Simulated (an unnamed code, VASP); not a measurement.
**HfN in VASP and in the unnamed code**

File INCAR:

```
SYSTEM = HfN
  PREC = Accurate
  ENCUT = 600
  EDIFF = 1E-7
  ISMEAR = 0
  SIGMA = 0.1
  LREAL = .FALSE.
  LASPH = .TRUE.
  NELM = 120
  ALGO = Normal
  ISIF = 3
  LWAVE = .FALSE.
  LCHARG = .FALSE.
  GGA = CA
  IBRION = 2
  NSW = 100
  EDIFFG = -0.002
  GGA_COMPAT = .FALSE.
  NELMIN = 4
```

Contents of KPOINTS:

```
regular mesh
0
G
  12 12 12
  0 0 0
```

The input POSCAR:

```
HfN
1.0
    0.0000000000      2.2558601200      2.2558601200
    2.2558601200      0.0000000000      2.2558601200
    2.2558601200      2.2558601200      0.0000000000
Hf N
1 1
Direct
    0.0000000000      0.0000000000      0.0000000000
    0.5000000000      0.5000000000      0.5000000000
```

Input for the unnamed code:

```yaml
crystal:
  lattice:
    - [0.0, 2.25586012, 2.25586012]
    - [2.25586012, 0.0, 2.25586012]
    - [2.25586012, 2.25586012, 0.0]
  atoms:
    - { symbol: Hf, position: [0.0, 0.0, 0.0] }
    - { symbol: "N", position: [0.5, 0.5, 0.5] }
basis:
  ecutwfc: 420
kpoints:
  mp_grid: { grid: [12, 12, 12] }
hamiltonian:
  xc: lda
  pseudopotentials: { kind: paw, paw: { folder: soft_1 } }
scf:
  occupations: { method: gaussian, width: 0.1 }
output:
  forces: true
  stress: true
  eigenvalues: true
relax:
  adjacent_minimum: "off"
  f_tol: 0.002
  max_steps: 80
  cell: { stress_tol: 0.02 }
```

Alike in both runs: task relaxation of cell and atoms; functional LDA; k mesh 12 × 12 × 12; occupations gaussian, width 0.1 eV; no spin polarisation.

```csv
,VASP,unnamed code
version,VASP 6.6.1,unnamed code
potentials or method,"VASP PAW LDA potentials, release 64 (Hf_pv, N), cutoff 600 eV","scalar-relativistic, plane waves, PAW"
valence electrons in the cell,15,31
```

|  | VASP | unnamed code | unnamed code less VASP |
| --- | --- | --- | --- |
| gap on the k mesh at the Fermi level, each at its own relaxed structure (eV) | none | none | - |
| relaxed volume (Å³/atom) | 11.10 | 11.15 | +0.048 |
| relaxed cell length with the largest relative difference (Å) | 3.155 | 3.159 | +0.0045 |

LDA's correlation is that of Perdew and Zunger in VASP and of Perdew and Wang (1992) in the unnamed code. A gap of «none» marks a metal or a gap that the smearing closes. VASP's potentials hold 15 valence electrons a cell and the unnamed code's 31, so a difference there can come from the potentials and not from the codes.

Spin-orbit coupling is off throughout.

How long it took:

|  | VASP | unnamed code |
| --- | --- | --- |
| wall time | not given | 5.3 s |
| run on | 1 core | 4 threads |
| processor | Intel Xeon 8259CL | Intel Xeon Platinum 8259CL (Skylake/Cascade Lake) |
| launch command | `mpirun -np 1 vasp_std > vasp.out` | `dft run input.yaml --threads 4 --pin off --max-ram 10240MiB --backend cpu --events-out ev --progress --plain --runs-dir out` |

Each time is that of a single run on a host shared with other jobs, which can slow it. The unnamed code's time covers its whole relaxation, of 7 steps. The unnamed code was a development build. These times show the scale of the cost.
